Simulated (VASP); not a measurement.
# K3Ge (P-6m2) in VASP: a series of runs

K3Ge is run at these levels: PBE; tasks: single point.

All numbers are computed with VASP 6.6.1; they aren't measurements. Logs are shortened: lines on timing, memory, paths and dates and some standing lists are left out, and cuts for length are marked.

## (1) The cell of the first run

Symmetry: P-6m2, No. 187, hexagonal system. The conventional cell has a = 4.501 Å, b = 4.501 Å, c = 12.868 Å, α = 90.00°, β = 90.00°, γ = 120.00°. K (site symmetry 3m) has 3 Ge at 3.66 Å and 9 K at 4.50 to 4.65 Å within 4.8 Å. Within 4.8 Å of Ge (site symmetry -6m2) lie 6 K at 3.66 Å and 6 Ge at 4.50 Å.

The cell was generated, and may not be a known phase.

## (2) Single point, PBE

Contents of INCAR:

```
SYSTEM = K3Ge
  PREC = Accurate
  ENCUT = 500
  EDIFF = 1E-6
  ISMEAR = 0
  SIGMA = 0.1
  LREAL = .FALSE.
  LASPH = .TRUE.
  NELM = 120
  ALGO = Normal
  ISIF = 2
  LWAVE = .FALSE.
  LCHARG = .FALSE.
  GGA = PE
  NBANDS = 28
  GGA_COMPAT = .FALSE.
```

Contents of KPOINTS:

```
regular mesh
0
G
  6 6 2
  0 0 0
```

Contents of POSCAR:

```
K3Ge
1.0
    4.5005485200      0.0000000000      0.0000000000
   -2.2502742600      3.8975893500      0.0000000000
    0.0000000000      0.0000000000     12.8681206300
K Ge
3 1
Direct
    0.3333333300      0.6666666700      0.2001608900
    0.0000000000      0.0000000000      0.5000000000
    0.3333333300      0.6666666700      0.7998391100
    0.0000000000      0.0000000000      0.0000000000
```

Potentials or basis: VASP PAW PBE potentials, release 64 (K_sv, Ge_d).

On the command line:

```bash
> cat potpaw_PBE.64/K_sv/POTCAR potpaw_PBE.64/Ge_d/POTCAR > POTCAR
> mpirun -np 1 vasp_std > vasp.out
```

OUTCAR:

```text
SYSTEM = K3Ge
   PREC = Accurate
   ENCUT = 500
   EDIFF = 1E-6
   ISMEAR = 0
   LREAL = .FALSE.
   LASPH = .TRUE.
   NELM = 120
   ISIF = 2
   GGA = PE

 ion  position               nearest neighbor table
   1  0.333  0.667  0.200-
   2  0.000  0.000  0.500-
   3  0.333  0.667  0.800-
   4  0.000  0.000  0.000-

  LATTYP: Found a hexagonal cell.
 ALAT       =     4.5005485200
 C/A-ratio  =     2.8592338407

  Lattice vectors:

 A1 = (   4.5005485200,   0.0000000000,   0.0000000000)
 A2 = (  -2.2502742600,   3.8975893500,   0.0000000000)
 A3 = (   0.0000000000,   0.0000000000,  12.8681206300)

Analysis of symmetry for initial positions (statically):
=====================================================================
 Subroutine PRICEL returns:
 Original cell was already a primitive cell.

 Routine SETGRP: Setting up the symmetry group for a
 hexagonal supercell.

 Subroutine GETGRP returns: Found 12 space group operations
 (whereof 12 operations were pure point group operations)
 out of a pool of 24 trial point group operations.

The static configuration has the point symmetry D_3h.

Analysis of symmetry for dynamics (positions and initial velocities):
=====================================================================
 Subroutine PRICEL returns:
 Original cell was already a primitive cell.

 Routine SETGRP: Setting up the symmetry group for a
 hexagonal supercell.

 Subroutine GETGRP returns: Found 12 space group operations
 (whereof 12 operations were pure point group operations)
 out of a pool of 24 trial point group operations.

The dynamic configuration has the point symmetry D_3h.

 Subroutine INISYM returns: Found 12 space group operations
 (whereof 12 operations are pure point group operations),
 and found     1 'primitive' translations

----------------------------------------------------------------------------------------

                                     Primitive cell

  volume of cell :     225.7234

  direct lattice vectors                    reciprocal lattice vectors
     4.500548520  0.000000000  0.000000000     0.222195138  0.128284423  0.000000000
    -2.250274260  3.897589350  0.000000000     0.000000000  0.256568846  0.000000000
     0.000000000  0.000000000 12.868120630     0.000000000  0.000000000  0.077711426

  length of vectors
     4.500548520  4.500548521 12.868120630     0.256568846  0.256568846  0.077711426

  position of ions in fractional coordinates (direct lattice)
     0.333333330  0.666666670  0.200160890
     0.000000000  0.000000000  0.500000000
     0.333333330  0.666666670  0.799839110
     0.000000000  0.000000000  0.000000000

  ion indices of the primitive-cell ions
   primitive index   ion index
                 1           1
                 2           2
                 3           3
                 4           4

----------------------------------------------------------------------------------------

 KPOINTS: regular mesh

Automatic generation of k-mesh.
 Grid dimensions read from file:
 generate k-points for:    6    6    2

 Generating k-lattice:

  Cartesian coordinates                     Fractional coordinates (reciprocal lattice)
     0.037032523  0.021380737  0.000000000     0.166666667  0.000000000  0.000000000
     0.000000000  0.042761474  0.000000000     0.000000000  0.166666667  0.000000000
     0.000000000  0.000000000  0.038855713     0.000000000  0.000000000  0.500000000

  Length of vectors
     0.042761474  0.042761474  0.038855713

  Shift w.r.t. Gamma in fractional coordinates (k-lattice)
     0.000000000  0.000000000  0.000000000

 Subroutine IBZKPT returns following result:
 ===========================================

 Found     14 irreducible k-points:

 Following reciprocal coordinates:
            Coordinates               Weight
  0.000000  0.000000  0.000000      1.000000
  0.166667 -0.000000  0.000000      6.000000
  0.333333 -0.000000  0.000000      6.000000
  0.500000 -0.000000  0.000000      3.000000
  0.166667  0.166667  0.000000      6.000000
  0.333333  0.166667  0.000000     12.000000
  0.333333  0.333333  0.000000      2.000000
  0.000000  0.000000  0.500000      1.000000
  0.166667 -0.000000  0.500000      6.000000
  0.333333 -0.000000  0.500000      6.000000
  0.500000 -0.000000  0.500000      3.000000
  0.166667  0.166667  0.500000      6.000000
  0.333333  0.166667  0.500000     12.000000
  0.333333  0.333333  0.500000      2.000000
   k-points           NKPTS =     14   k-points in BZ     NKDIM =     14   number of bands    NBANDS=     28
   number of dos      NEDOS =    301   number of ions     NIONS =      4
   total plane-waves  NPLWV = 124416
   dimension x,y,z NGX =    36 NGY =   36 NGZ =   96
   dimension x,y,z NGXF=    72 NGYF=   72 NGZF=  192
   ions per type =               3   1
   NGX,Y,Z   is equivalent  to a cutoff of  13.30, 13.30, 12.40 a.u.
   NGXF,Y,Z  is equivalent  to a cutoff of  26.60, 26.60, 24.80 a.u.
 SYSTEM =  K3Ge
   PREC   = accura    normal or accurate (medium, high low for compatibility)
   ISTART =      0    job   : 0-new  1-cont  2-samecut
   ICHARG =      2    charge: 1-file 2-atom 10-const
   ISPIN  =      1    spin polarized calculation?
   LNONCOLLINEAR =      F non collinear calculations
   LSORBIT =      F    spin-orbit coupling
   LASPH  =      T    aspherical Exc in radial PAW
   ENCUT  =  500.0 eV  36.75 Ry    6.06 a.u.   8.21  8.21 23.46*2*pi/ulx,y,z
   NELM   =    120;   NELMIN=  2; NELMDL= -5     # of ELM steps
   EDIFF  = 0.1E-05   stopping-criterion for ELM
   LREAL  =      F    real-space projection
   EDIFFG = 0.1E-04   stopping-criterion for IOM
   NSW    =      0    number of steps for IOM
   IBRION =     -1    ionic relax: 0-MD 1-quasi-New 2-CG
   NFREE  =      0    steps in history (QN), initial steepest desc. (CG)
   ISIF   =      2    stress and relaxation
   ISYM   =      2    0-nonsym 1-usesym 2-fastsym
   POTIM  = 0.5000    time-step for ionic-motion
   TEBEG  =    0.0;   TEEND  =   0.0 temperature during run
   PSTRESS=    0.0 pullay stress
   NELECT =      41.0000    total number of electrons
   NUPDOWN=      -1.0000    fix difference up-down
   EMIN   =  10.00;   EMAX   =-10.00  energy-range for DOS
   EFERMI =   0.00;   METHOD = LEGACY
   ISMEAR =     0;   SIGMA  =   0.10  broadening in eV -4-tet -1-fermi 0-gaus
   EFERMI_NEDOS =   21; number of points for ismear=-14 and -15
   IALGO  =     38    algorithm
   IMIX   =      4    mixing-type and parameters
     AMIX     =   0.40;   BMIX     =  1.00
     AMIX_MAG =   1.60;   BMIX_MAG =  1.00
  volume/ion in A,a.u.               =      56.43       380.81
  Fermi-wavevector in a.u.,A,eV,Ry     =   0.927137  1.752035 11.695336  0.859583
  Thomas-Fermi vector in A             =   2.053174
   LORBIT       =      0    0 simple, 1 ext, 2 COOP (PROOUT), +10 PAW based schemes
   GGA     = PE    functional components
   LHFCALC =     F    Hartree Fock is set to
   AEXX    =    0.0000 exact exchange contribution
   IVDW    =     0    specifies the selected vdW correction
   LEPSILON=     F    determine dielectric tensor
   LRPA    =     F    only Hartree local field effects (RPA)
 non-spin polarized calculation
 Gauss-broadening in eV      SIGMA  =   0.10
  energy-cutoff  :      500.00
  volume of cell :      225.72
 maximum number of plane-waves:      5777
 NGX is ok and might be reduce to    36

 number of electron      40.9999999 magnetization

 Free energy of the ion-electron system (eV)
  ---------------------------------------------------
  ext. energy  EPLUGINS =         0.00000000
  ---------------------------------------------------
  free energy    TOTEN  =        -6.57460872 eV

  energy without entropy =       -6.56432225  energy(sigma->0) =       -6.56946548

 E-fermi :   0.1756     XC(G=0):  -6.3256

 val. band max:        0.1572343639   @ k =   0.3333   0.3333   0.0000
 cond. band min:       0.2322955714   @ k =   0.3333   0.1667   0.0000
 fundamental gap:      0.0750612075
 Fermi energy:         0.1755971021

 k-point     1 :       0.0000    0.0000    0.0000
  band No.  band energies     occupation
      1     -32.0777      2.00000
      2     -31.1868      2.00000
      3     -31.1866      2.00000
      4     -24.3630      2.00000
      5     -24.3630      2.00000
      6     -24.2367      2.00000
[... 20 lines left out ...]
     27       4.3742      0.00000
     28       4.3901      0.00000

 k-point     2 :       0.1667   -0.0000    0.0000
  band No.  band energies     occupation
      1     -32.0766      2.00000
      2     -31.1857      2.00000
      3     -31.1855      2.00000
      4     -24.3630      2.00000
      5     -24.3627      2.00000
      6     -24.2368      2.00000
[... 20 lines left out ...]
     27       3.8323      0.00000
     28       4.2496      0.00000

 k-point     3 :       0.3333   -0.0000    0.0000
  band No.  band energies     occupation
      1     -32.0743      2.00000
      2     -31.1833      2.00000
      3     -31.1831      2.00000
      4     -24.3630      2.00000
      5     -24.3622      2.00000
      6     -24.2370      2.00000
[... 20 lines left out ...]
     27       3.4676      0.00000
     28       3.5348      0.00000

 k-point     4 :       0.5000   -0.0000    0.0000
  band No.  band energies     occupation
      1     -32.0731      2.00000
      2     -31.1821      2.00000
      3     -31.1819      2.00000
      4     -24.3630      2.00000
      5     -24.3619      2.00000
      6     -24.2371      2.00000
[... 268 lines left out ...]
     27       3.3903      0.00000
     28       3.6926      0.00000

 k-point    13 :       0.3333    0.1667    0.5000
  band No.  band energies     occupation
      1     -32.0731      2.00000
      2     -31.1821      2.00000
      3     -31.1819      2.00000
      4     -24.3628      2.00000
      5     -24.3621      2.00000
      6     -24.2370      2.00000
[... 20 lines left out ...]
     27       3.0204      0.00000
     28       3.2787      0.00000

 k-point    14 :       0.3333    0.3333    0.5000
  band No.  band energies     occupation
      1     -32.0725      2.00000
      2     -31.1815      2.00000
      3     -31.1814      2.00000
      4     -24.3624      2.00000
      5     -24.3624      2.00000
      6     -24.2370      2.00000
[... 20 lines left out ...]
     27       2.4101      0.00000
     28       3.2209      0.00000

------------------------ aborting loop because EDIFF is reached ----------------------------------------

  FORCE on cell =-STRESS in cart. coord.  units (eV):
  Direction    XX          YY          ZZ          XY          YZ          ZX
  --------------------------------------------------------------------------------------
  -------------------------------------------------------------------------------------
  Total       -1.0317819     -1.0317819     -1.2435647      0.0000000     -0.0000000     -0.0000000
  in kB       -7.3235534     -7.3235534     -8.8267804      0.0000000     -0.0000000     -0.0000000
  external PRESSURE =      -7.8246290 kB  Pullay stress =       0.0000000 kB

 VOLUME and BASIS-vectors are now :
 -----------------------------------------------------------------------------
  energy-cutoff  :      500.00
  volume of cell :      225.72
      direct lattice vectors                 reciprocal lattice vectors
     4.500548520  0.000000000  0.000000000     0.222195138  0.128284423  0.000000000
    -2.250274260  3.897589350  0.000000000     0.000000000  0.256568846  0.000000000
     0.000000000  0.000000000 12.868120630     0.000000000  0.000000000  0.077711426

 POSITION                                       TOTAL-FORCE (eV/Angst)
 -----------------------------------------------------------------------------------
     -0.00000      2.59839      2.57569        -0.000000     -0.000000     -0.352800
      0.00000      0.00000      6.43406        -0.000000     -0.000000      0.000000
     -0.00000      2.59839     10.29243        -0.000000      0.000000      0.352800
      0.00000      0.00000      0.00000         0.000000      0.000000      0.000000
 -----------------------------------------------------------------------------------
    total drift:                                0.000034     -0.000019      0.000000

  FREE ENERGIE OF THE ION-ELECTRON SYSTEM (eV)
  ---------------------------------------------------
  free  energy   TOTEN  =        -6.5746087202 eV

  energy  without entropy=       -6.5643222483  energy(sigma->0) =       -6.56946548
```

Wall time 99 s (1 thread of Intel Xeon 8481C, shared host); peak memory 0.37 GiB.

What came out:

```
Free energy            : -6.5746 eV
Pressure               : -0.8 GPa
Largest force          : 0.353 eV/Å
Band gap on the k mesh : zero (an odd number of electrons rules out a gap without spin polarisation)
```

Forces in eV/Å, atoms in the order of the input:
```
K    0.000  0.000 -0.353
K    0.000  0.000  0.000
K    0.000  0.000  0.353
Ge   0.000  0.000  0.000
```

Stress tensor (GPa, compression positive):
```
-0.73  0.00  0.00
 0.00 -0.73  0.00
 0.00  0.00 -0.88
```

## (3) Single point, PBE

This run uses another cell than the first one, of 52.97 Å³/atom.

Contents of INCAR:

```
SYSTEM = K3Ge
PREC = Accurate ; ENCUT = 500
EDIFF = 1E-6 ; ISMEAR = 0
SIGMA = 0.1 ; LREAL = .FALSE.
LASPH = .TRUE. ; NELM = 120
ALGO = Normal ; ISIF = 2
LWAVE = .FALSE. ; LCHARG = .TRUE.
GGA = PE ; LELF = .TRUE.
LVHAR = .TRUE. ; NBANDS = 28
GGA_COMPAT = .FALSE.
```

Contents of KPOINTS:

```
Automatic mesh
0
G
  12 12 4
  0 0 0
```

Contents of POSCAR:

```
K3Ge
1.0
    4.3339059772      0.0000000000      0.0000000000
   -2.1669529886      3.7532726739      0.0000000000
    0.0000000000      0.0000000000     13.0262183568
K Ge
3 1
Direct
    0.3333333333      0.6666666667      0.1796309475
    0.0000000000      0.0000000000      0.5000000000
    0.3333333333      0.6666666667      0.8203690525
    0.0000000000      0.0000000000      0.0000000000
```

Potentials or basis: VASP PAW PBE potentials, release 64 (K_sv, Ge_d).

On the command line:

```bash
> cat potpaw_PBE.64/K_sv/POTCAR potpaw_PBE.64/Ge_d/POTCAR > POTCAR
> mpirun -np 1 vasp_std > vasp.out
```

It took 5.3 min on 1 thread of Intel Xeon 8481C, shared host; peak memory 0.48 GiB.

It converged, with:

```
Free energy            : -6.6768 eV
Pressure               : 0.0 GPa
Band gap on the k mesh : zero (an odd number of electrons rules out a gap without spin polarisation)
```

Levels at points of the mesh, in eV from the Fermi level:
```csv
k point,band 19,band 20,band 21,band 22,band 23,band 24
"(0.00, 0.00, 0.00)",-1.83,-1.56,0.32,0.72,1.75,1.75
"(0.50, 0.00, 0.00)",-1.35,-0.11,0.72,0.92,1.04,1.34
"(0.00, 0.00, 0.50)",-2.02,-1.02,-0.56,1.75,1.75,1.80
"(0.50, 0.00, 0.50)",-1.35,-0.13,0.77,0.89,1.04,1.44
```

The gap in the log of VASP goes by the Fermi energy; the results here count the filled bands.